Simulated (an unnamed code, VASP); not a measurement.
SrLi2SnS4 in VASP and in the unnamed code

```
CELL_PARAMETERS angstrom
-3.32950 3.32950 3.95900
3.32950 -3.32950 3.95900
3.32950 3.32950 -3.95900
ATOMIC_POSITIONS crystal
Li 0.25000 0.75000 0.50000
Li 0.75000 0.25000 0.50000
Sr 0.50000 0.50000 0.00000
Sn 0.00000 0.00000 0.00000
S 0.03490 0.03490 0.41878
S 0.96510 0.38388 0.00000
S 0.61612 0.61612 0.58122
S 0.38388 0.96510 0.00000
```

Alike in both runs: functional PBE; k mesh 6 × 6 × 6; occupations fermi-dirac, width 0.02 eV; no spin polarisation.

The unnamed code relaxed the structure, and its values are those at the end. VASP's run is a single point on that final structure, the one shown.

```csv
,VASP,unnamed code
version,VASP 6.6.1,unnamed code
potentials or method,"VASP PAW PBE potentials, release 64 (Li_sv, Sr_sv, Sn_d, S)","plane-wave PAW, scalar-relativistic"
plane-wave cutoff (eV),520,420
valence electrons in the cell,54,54
```

|  | VASP | unnamed code | unnamed code less VASP |
| --- | --- | --- | --- |
| gap on the k mesh at the Fermi level (eV) | 2.47 | 2.46 | -0.008 |
| rms of the force components (eV/Å) | 0.009 | 0.000 | -0.0093 |

The unnamed code's warnings: stress scf threshold loose.

Noted on VASP's run: the cutoff is under 1.25 times that of the potentials, so the pressure is a little rough.

How long it took:

|  | VASP | unnamed code |
| --- | --- | --- |
| wall time | not given | 51 s |
| run on | 1 core | 1 thread |
| processor | Intel Xeon 6975P-C (Granite Rapids) | Arm Neoverse V1 |
| launch command | `mpirun -np 1 vasp_std > vasp.out` | `dft run input.yaml --threads 1 --pin off --max-ram 3072MiB --backend cpu --events-out ev --progress --plain --runs-dir out` |

Each time is that of a single run on a host shared with other jobs, which can slow it. The unnamed code's time covers its whole relaxation, of 3 steps. The unnamed code was a development build.
